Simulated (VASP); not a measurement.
# AlCo (rocksalt type) (Fm-3m) in VASP: further runs

AlCo (rocksalt type) is run at these levels: PBE; tasks: single point.

All numbers are computed with VASP 6.6.1; they aren't measurements. Logs are shortened: lines on timing, memory, paths and dates and some standing lists are left out, and cuts for length are marked.

## 1. The cell of the first run

Symmetry: Fm-3m, No. 225, cubic system. The conventional cell has a = 4.792 Å, b = 4.792 Å, c = 4.792 Å, α = 90.00°, β = 90.00°, γ = 90.00°. Within 3.2 Å of Co (site symmetry m-3m) lie 6 Al at 2.40 Å. Within 3.2 Å of Al (site symmetry m-3m) lie 6 Co at 2.40 Å.

## 2. Single point, PBE

Input file INCAR:

```
  PREC = Accurate
  ENCUT = 520
  EDIFF = 1E-6
  ISMEAR = -1
  SIGMA = 0.1
  LREAL = False
  LASPH = True
  NELM = 60
  ALGO = Normal
  ISIF = 2
  LWAVE = False
  LCHARG = False
  GGA = PE
  NBANDS = 13
```

Input file KPOINTS:

```
Automatic mesh
0
Gamma
  14 14 14
```

Input file POSCAR:

```
AlCo
1.0
    0.0000000000      2.3959821988      2.3959821988
    2.3959821988      0.0000000000      2.3959821988
    2.3959821988      2.3959821988      0.0000000000
Co Al
1 1
Direct
    0.0000000000      0.0000000000      0.0000000000
    0.5000000000      0.5000000000      0.5000000000
```

Potentials or basis: VASP PAW PBE potentials, release 64 (Co, Al).

The run is started by

```
$ cat potpaw_PBE.64/Co/POTCAR potpaw_PBE.64/Al/POTCAR > POTCAR
$ mpirun -np 1 vasp_std > vasp.out
```

OUTCAR:

```text
PREC = Accurate
   ENCUT = 520
   EDIFF = 1E-6
   ISMEAR = -1
   LREAL = False
   LASPH = True
   NELM = 60
   ISIF = 2
   GGA = PE

 ion  position               nearest neighbor table
   1  0.000  0.000  0.000-   2 2.40   2 2.40   2 2.40   2 2.40   2 2.40   2 2.40
   2  0.500  0.500  0.500-   1 2.40   1 2.40   1 2.40   1 2.40   1 2.40   1 2.40

  LATTYP: Found a face centered cubic cell.
 ALAT       =     4.7919643976

  Lattice vectors:

 A1 = (   0.0000000000,   2.3959821988,   2.3959821988)
 A2 = (   2.3959821988,   0.0000000000,   2.3959821988)
 A3 = (   2.3959821988,   2.3959821988,   0.0000000000)

Analysis of symmetry for initial positions (statically):
=====================================================================
 Subroutine PRICEL returns:
 Original cell was already a primitive cell.

 Routine SETGRP: Setting up the symmetry group for a
 face centered cubic supercell.

 Subroutine GETGRP returns: Found 48 space group operations
 (whereof 48 operations were pure point group operations)
 out of a pool of 48 trial point group operations.

The static configuration has the point symmetry O_h .

Analysis of symmetry for dynamics (positions and initial velocities):
=====================================================================
 Subroutine PRICEL returns:
 Original cell was already a primitive cell.

 Routine SETGRP: Setting up the symmetry group for a
 face centered cubic supercell.

 Subroutine GETGRP returns: Found 48 space group operations
 (whereof 48 operations were pure point group operations)
 out of a pool of 48 trial point group operations.

The dynamic configuration has the point symmetry O_h .

 Subroutine INISYM returns: Found 48 space group operations
 (whereof 48 operations are pure point group operations),
 and found     1 'primitive' translations

----------------------------------------------------------------------------------------

                                     Primitive cell

  volume of cell :      27.5094

  direct lattice vectors                    reciprocal lattice vectors
     0.000000000  2.395982199  2.395982199    -0.208682686  0.208682686  0.208682686
     2.395982199  0.000000000  2.395982199     0.208682686 -0.208682686  0.208682686
     2.395982199  2.395982199  0.000000000     0.208682686  0.208682686 -0.208682686

  length of vectors
     3.388430521  3.388430521  3.388430521     0.361449014  0.361449014  0.361449014

  position of ions in fractional coordinates (direct lattice)
     0.000000000  0.000000000  0.000000000
     0.500000000  0.500000000  0.500000000

  ion indices of the primitive-cell ions
   primitive index   ion index
                 1           1
                 2           2

----------------------------------------------------------------------------------------

 KPOINTS: Automatic mesh

Automatic generation of k-mesh.
 Grid dimensions read from file:
 generate k-points for:   14   14   14

 Generating k-lattice:

  Cartesian coordinates                     Fractional coordinates (reciprocal lattice)
    -0.014905906  0.014905906  0.014905906     0.071428571  0.000000000  0.000000000
     0.014905906 -0.014905906  0.014905906     0.000000000  0.071428571  0.000000000
     0.014905906  0.014905906 -0.014905906     0.000000000  0.000000000  0.071428571

  Length of vectors
     0.025817787  0.025817787  0.025817787

  Shift w.r.t. Gamma in fractional coordinates (k-lattice)
     0.000000000  0.000000000  0.000000000

 Subroutine IBZKPT returns following result:
 ===========================================

 Found    104 irreducible k-points:

 Following reciprocal coordinates:
            Coordinates               Weight
  0.000000  0.000000  0.000000      1.000000
  0.071429  0.000000  0.000000      8.000000
  0.142857  0.000000  0.000000      8.000000
  0.214286  0.000000  0.000000      8.000000
  0.285714  0.000000  0.000000      8.000000
  0.357143  0.000000  0.000000      8.000000
[... 16 lines left out ...]
  0.214286  0.142857  0.000000     24.000000
  0.285714  0.142857  0.000000     24.000000
 [... further k-points ...]
   k-points           NKPTS =    104   k-points in BZ     NKDIM =    104   number of bands    NBANDS=     13
   number of dos      NEDOS =    301   number of ions     NIONS =      2
   total plane-waves  NPLWV =  21952
   dimension x,y,z NGX =    28 NGY =   28 NGZ =   28
   dimension x,y,z NGXF=    56 NGYF=   56 NGZF=   56
   ions per type =               1   1
   NGX,Y,Z   is equivalent  to a cutoff of  13.74, 13.74, 13.74 a.u.
   NGXF,Y,Z  is equivalent  to a cutoff of  27.48, 27.48, 27.48 a.u.
 SYSTEM =  unknown system
   PREC   = accura    normal or accurate (medium, high low for compatibility)
   ISTART =      0    job   : 0-new  1-cont  2-samecut
   ICHARG =      2    charge: 1-file 2-atom 10-const
   ISPIN  =      1    spin polarized calculation?
   LNONCOLLINEAR =      F non collinear calculations
   LSORBIT =      F    spin-orbit coupling
   LASPH  =      T    aspherical Exc in radial PAW
   ENCUT  =  520.0 eV  38.22 Ry    6.18 a.u.   6.30  6.30  6.30*2*pi/ulx,y,z
   NELM   =     60;   NELMIN=  2; NELMDL= -5     # of ELM steps
   EDIFF  = 0.1E-05   stopping-criterion for ELM
   LREAL  =      F    real-space projection
   EDIFFG = 0.1E-04   stopping-criterion for IOM
   NSW    =      0    number of steps for IOM
   IBRION =     -1    ionic relax: 0-MD 1-quasi-New 2-CG
   NFREE  =      0    steps in history (QN), initial steepest desc. (CG)
   ISIF   =      2    stress and relaxation
   ISYM   =      2    0-nonsym 1-usesym 2-fastsym
   POTIM  = 0.5000    time-step for ionic-motion
   TEBEG  =    0.0;   TEEND  =   0.0 temperature during run
   PSTRESS=    0.0 pullay stress
   NELECT =      12.0000    total number of electrons
   NUPDOWN=      -1.0000    fix difference up-down
   EMIN   =  10.00;   EMAX   =-10.00  energy-range for DOS
   EFERMI =   0.00;   METHOD = LEGACY
   ISMEAR =    -1;   SIGMA  =   0.10  broadening in eV -4-tet -1-fermi 0-gaus
   EFERMI_NEDOS =   21; number of points for ismear=-14 and -15
   IALGO  =     38    algorithm
   IMIX   =      4    mixing-type and parameters
     AMIX     =   0.40;   BMIX     =  1.00
     AMIX_MAG =   1.60;   BMIX_MAG =  1.00
  volume/ion in A,a.u.               =      13.75        92.82
  Fermi-wavevector in a.u.,A,eV,Ry     =   1.241581  2.346248 20.973693  1.541523
  Thomas-Fermi vector in A             =   2.375972
   LORBIT       =      0    0 simple, 1 ext, 2 COOP (PROOUT), +10 PAW based schemes
   GGA     = PE    functional components
   LHFCALC =     F    Hartree Fock is set to
   AEXX    =    0.0000 exact exchange contribution
   IVDW    =     0    specifies the selected vdW correction
   LEPSILON=     F    determine dielectric tensor
   LRPA    =     F    only Hartree local field effects (RPA)
 non-spin polarized calculation
  energy-cutoff  :      520.00
  volume of cell :       27.51
 maximum number of plane-waves:       757
 NGX is ok and might be reduce to    28
   NGX = 13   NGY = 13   NGZ = 13

 number of electron      12.0000004 magnetization

 Free energy of the ion-electron system (eV)
  ---------------------------------------------------
  ext. energy  EPLUGINS =         0.00000000
  ---------------------------------------------------
  free energy    TOTEN  =       -10.35875864 eV

  energy without entropy =      -10.29881368  energy(sigma->0) =      -10.32878616

 E-fermi :   8.2737     XC(G=0): -11.3680

 val. band max:        8.2659360157   @ k =  -0.3571   0.2857   0.1429
 cond. band min:       8.2764150338   @ k =  -0.2857   0.4286   0.2143
 fundamental gap:      0.0104790181
 Fermi energy:         8.2736992265

 k-point     1 :       0.0000    0.0000    0.0000
  band No.  band energies     occupation
      1      -1.4632      2.00000
      2       6.8655      2.00000
      3       6.8655      2.00000
      4       6.8655      2.00000
      5       7.0066      1.99999
      6       7.0066      1.99999
      7      15.5416      0.00000
      8      15.5416      0.00000
      9      15.5416      0.00000
     10      19.4410      0.00000
     11      19.4410      0.00000
     12      19.4410      0.00000
     13      20.0256      0.00000

 k-point     2 :       0.0714    0.0000    0.0000
  band No.  band energies     occupation
      1      -1.3609      2.00000
      2       6.8169      2.00000
      3       6.8809      2.00000
      4       6.8809      2.00000
      5       6.9941      1.99999
      6       6.9941      1.99999
      7      14.8469      0.00000
      8      15.5200      0.00000
      9      15.5200      0.00000
     10      18.8089      0.00000
     11      19.5927      0.00000
     12      19.5927      0.00000
     13      21.2352      0.00000

 k-point     3 :       0.1429    0.0000    0.0000
  band No.  band energies     occupation
      1      -1.0558      2.00000
      2       6.6679      2.00000
      3       6.8381      2.00000
      4       6.8381      2.00000
      5       7.0492      1.99999
      6       7.0492      1.99999
      7      13.3381      0.00000
      8      15.4712      0.00000
      9      15.4712      0.00000
     10      18.3932      0.00000
     11      19.8796      0.00000
     12      19.8796      0.00000
     13      21.5065      0.00000
[... 305 lines left out ...]
 k-point    23 :       0.2143    0.1429    0.0000
  band No.  band energies     occupation
      1      -0.5558      2.00000
      2       6.5196      2.00000
      3       6.5760      2.00000
      4       6.9419      2.00000
      5       7.0630      1.99999
      6       7.1904      1.99996
      7      12.9296      0.00000
      8      13.7064      0.00000
      9      15.5247      0.00000
     10      17.1831      0.00000
     11      17.3455      0.00000
     12      21.1747      0.00000
     13      21.3635      0.00000

 k-point    24 :       0.2857    0.1429    0.0000
  band No.  band energies     occupation
      1       0.0029      2.00000
      2       6.2370      2.00000
      3       6.4357      2.00000
      4       6.8356      2.00000
      5       7.2161      1.99995
      6       7.3753      1.99975
      7      11.3536      0.00000
      8      13.4203      0.00000
      9      15.7197      0.00000
     10      15.9953      0.00000
     11      17.9935      0.00000
     12      21.1298      0.00000
     13      21.1906      0.00000

 [... further k-points ...]

------------------------ aborting loop because EDIFF is reached ----------------------------------------

  FORCE on cell =-STRESS in cart. coord.  units (eV):
  Direction    XX          YY          ZZ          XY          YZ          ZX
  --------------------------------------------------------------------------------------
  -------------------------------------------------------------------------------------
  Total       -0.0107388     -0.0107388     -0.0107388      0.0000000     -0.0000000      0.0000000
  in kB       -0.6254398     -0.6254398     -0.6254398      0.0000000     -0.0000000      0.0000000
  external PRESSURE =      -0.6254398 kB  Pullay stress =       0.0000000 kB

 VOLUME and BASIS-vectors are now :
 -----------------------------------------------------------------------------
  energy-cutoff  :      520.00
  volume of cell :       27.51
      direct lattice vectors                 reciprocal lattice vectors
     0.000000000  2.395982199  2.395982199    -0.208682686  0.208682686  0.208682686
     2.395982199  0.000000000  2.395982199     0.208682686 -0.208682686  0.208682686
     2.395982199  2.395982199  0.000000000     0.208682686  0.208682686 -0.208682686

 POSITION                                       TOTAL-FORCE (eV/Angst)
 -----------------------------------------------------------------------------------
      0.00000      0.00000      0.00000         0.000000      0.000000      0.000000
      2.39598      2.39598      2.39598        -0.000000      0.000000     -0.000000
 -----------------------------------------------------------------------------------
    total drift:                               -0.000000     -0.000000      0.000000

  FREE ENERGIE OF THE ION-ELECTRON SYSTEM (eV)
  ---------------------------------------------------
  free  energy   TOTEN  =       -10.3587586389 eV

  energy  without entropy=      -10.2988136829  energy(sigma->0) =      -10.32878616
```

Wall time 48 s (1 thread of Intel Xeon 8259CL, shared host); peak memory 0.18 GiB.

What came out:

| Property | Result |
| --- | --- |
| Free energy | -10.3588 eV |
| Pressure | -0.1 GPa |
| Band gap on the k mesh | zero (bands 6 and 7 overlap by 0.19 eV) |

Levels at points of the mesh, in eV from the Fermi level:
```
           k point  band 4  band 5  band 6  band 7  band 8  band 9
(0.00, 0.00, 0.00)   -1.41   -1.27   -1.27    7.27    7.27    7.27
(0.50, 0.00, 0.00)   -1.91   -0.54   -0.54    0.16    7.21    7.21
(0.50, 0.50, 0.00)   -0.88   -0.34   -0.34    0.67    2.07    2.07
```

Caveat: the run has no spin polarisation. Spin polarisation is off, so any magnetic state and its effect on volume and gap are missing.

## 3. Single point, PBE (13.75 Å³/atom)

Input file INCAR:

```
SYSTEM = AlCo
PREC     = Accurate       ! precision mode
ENCUT    = 520            ! plane-wave cutoff, eV
EDIFF    = 1E-6           ! SCF threshold, eV
ISMEAR   = -1             ! smearing method
SIGMA    = 0.1            ! smearing width, eV
LREAL    = .FALSE.        ! projectors in reciprocal space
LASPH    = .TRUE.         ! aspherical terms in the spheres
NELM     = 100            ! most SCF steps
ALGO     = Normal         ! electronic algorithm
ISIF     = 2              ! what is computed and relaxed
LWAVE    = .FALSE.        ! write WAVECAR
LCHARG   = .FALSE.        ! write CHGCAR
GGA      = PE             ! functional
NBANDS   = 13             ! bands
```

Input file KPOINTS:

```
Automatic mesh
0
G
  14 14 14
  0 0 0
```

POSCAR is that of step 2.

Potentials or basis: VASP PAW PBE potentials, release 64 (Co, Al).

The run is started by

```
$ cat potpaw_PBE.64/Co/POTCAR potpaw_PBE.64/Al/POTCAR > POTCAR
$ mpirun -np 1 vasp_std > vasp.out
```

It took 59 s on 1 thread of Intel Xeon 8259CL, shared host; peak memory 0.18 GiB.

The run converged. Its results:

```yaml
Free_energy: -10.3588 eV
Pressure: -0.1 GPa
Band_gap_on_the_k_mesh: zero (bands 6 and 7 overlap by 0.19 eV)
```

Levels at points of the mesh, in eV from the Fermi level:
```csv
k point,band 3,band 4,band 5,band 6,band 7,band 8,band 9,band 10
"(0.00, 0.00, 0.00)",-1.41,-1.41,-1.27,-1.27,7.27,7.27,7.27,11.17
"(0.50, 0.00, 0.00)",-1.91,-1.91,-0.54,-0.54,0.16,7.21,7.21,8.70
"(0.50, 0.50, 0.00)",-2.42,-0.88,-0.34,-0.34,0.67,2.07,2.07,6.62
```

Caveat: the run has no spin polarisation. Spin polarisation is off, so any magnetic state and its effect on volume and gap are missing.

## 4. Single point, PBE

Input file INCAR:

```
SYSTEM = AlCo
  PREC = Accurate
  ENCUT = 520
  EDIFF = 1E-6
  ISMEAR = -1
  SIGMA = 0.1
  LREAL = .False.
  LASPH = .True.
  NELM = 60
  ALGO = Normal
  ISIF = 2
  LWAVE = .False.
  LCHARG = .False.
  GGA = PE
  NBANDS = 13
```

Input file KPOINTS:

```
Automatic mesh
0
Gamma
  14 14 14
  0 0 0
```

Input file POSCAR:

```
AlCo
1.0
    0.0000000000      2.3958659939      2.3958659939
    2.3958659939      0.0000000000      2.3958659939
    2.3958659939      2.3958659939      0.0000000000
Co Al
1 1
Direct
    0.0000000000      0.0000000000      0.0000000000
    0.5000000000      0.5000000000      0.5000000000
```

The run is started by

```
$ cat potpaw_PBE.64/Co/POTCAR potpaw_PBE.64/Al/POTCAR > POTCAR
$ mpirun -np 1 vasp_std > vasp.out
```

Wall time 53 s (1 thread of Intel Xeon 8259CL, shared host); peak memory 0.18 GiB.

The run converged. Its results:

```
Free energy            : -10.3588 eV
Pressure               : 0.0 GPa
Band gap on the k mesh : zero (bands 6 and 7 overlap by 0.19 eV)
```

Levels at points of the mesh, in eV from the Fermi level:
```
           k point  band 4  band 5  band 6  band 7  band 8  band 9
(0.00, 0.00, 0.00)   -1.41   -1.27   -1.27    7.27    7.27    7.27
(0.50, 0.00, 0.00)   -1.91   -0.54   -0.54    0.16    7.21    7.21
(0.50, 0.50, 0.00)   -0.88   -0.34   -0.34    0.67    2.07    2.07
```

Caveat: the run has no spin polarisation. Spin polarisation is off, so any magnetic state and its effect on volume and gap are missing.
